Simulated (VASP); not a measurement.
Here is a VASP 6.6.1 calculation.

The input INCAR:

```
PREC = Accurate
ENCUT = 520
EDIFF = 1E-6
ISMEAR = 0
SIGMA = 0.1
LREAL = False
LASPH = True
NELM = 100
ALGO = Normal
ISIF = 2
LWAVE = False
LCHARG = False
GGA = PE
NBANDS = 33
```

File KPOINTS:

```
regular mesh
0
Gamma
  6 6 12
```

The input POSCAR:

```
YN
1.0
    5.7680386661      0.0000000000      0.0000000000
   -2.8840193330      4.9952680148      0.0000000000
    0.0000000000      0.0000000000      3.3552377847
Y N
3 3
Direct
    0.0000000000      0.0000000000      0.0000000000
    0.3333333333      0.6666666667      0.5000000000
    0.6666666667      0.3333333333      0.5000000000
    0.5000000000      0.0000000000      0.0000000000
    0.5000000000      0.5000000000      0.0000000000
    0.0000000000      0.5000000000      0.0000000000
```

Potentials or basis: VASP PAW PBE potentials, release 64 (Y_sv, N).

Run with:

```console
$ cat potpaw_PBE.64/Y_sv/POTCAR potpaw_PBE.64/N/POTCAR > POTCAR
$ mpirun -np 1 vasp_std > vasp.out
```

Task: What does it give for the band gap on the k mesh?

Result: Zero (bands 24 and 25 overlap by 0.52 eV).

Task: Estimate the pressure.

Result: -0.2 GPa.

Time and hardware: the PBE single point behind this (6 atoms in its input) took 5.8 min of wall time on one MPI rank of AMD EPYC 7R43 (Zen 3). The host was shared with other jobs, which can slow a run.
